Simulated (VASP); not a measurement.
Here is a VASP 6.6.1 calculation.

INCAR

```
SYSTEM = C
PREC     = Accurate       ! precision mode
ENCUT    = 600            ! plane-wave cutoff, eV
EDIFF    = 1E-6           ! SCF threshold, eV
ISMEAR   = -1             ! smearing method
SIGMA    = 0.1            ! smearing width, eV
LREAL    = .FALSE.        ! projectors in reciprocal space
LASPH    = .TRUE.         ! aspherical terms in the spheres
NELM     = 120            ! most SCF steps
ALGO     = Normal         ! electronic algorithm
ISIF     = 2              ! what is computed and relaxed
LWAVE    = .FALSE.        ! write WAVECAR
LCHARG   = .TRUE.         ! write CHGCAR
GGA      = PE             ! functional
LELF     = .TRUE.         ! ELF
LVHAR    = .TRUE.       
NBANDS   = 16             ! bands
GGA_COMPAT= .FALSE.
```

Contents of KPOINTS:

```
Automatic mesh
0
G
  10 10 3
  0 0 0
```

POSCAR

```
C
1.0
    2.4540245584      0.0000000000      0.0000000000
   -1.2270122792      2.1252476091      0.0000000000
    0.0000000000      0.0000000000      6.4253512838
C
4
Direct
    0.0000000000      0.0000000000      0.0024999047
    0.0000000000      0.0000000000      0.5024999047
    0.3333333333      0.6666666667      0.0025000953
    0.6666666667      0.3333333333      0.5025000953
```

Potentials or basis: VASP PAW PBE potentials, release 64 (C).

Command:

```console
$ cat potpaw_PBE.64/C/POTCAR > POTCAR
$ mpirun -np 1 vasp_std > vasp.out
```

Estimate the pressure.

6.0 GPa.

Stress tensor (GPa, compression positive):
```
6.19 0.00 0.00
0.00 6.19 0.00
0.00 0.00 5.63
```

Caveat: the cell stands under pressure; this functional lacks dispersion, which binds layers or chains, so the pressure and a relaxed spacing across them are unreliable.

Timing: the PBE single point behind this (4 atoms in its input) took 16 s (wall time) on one MPI rank of Intel Xeon (Emerald Rapids). The host was shared, so the time is rough.
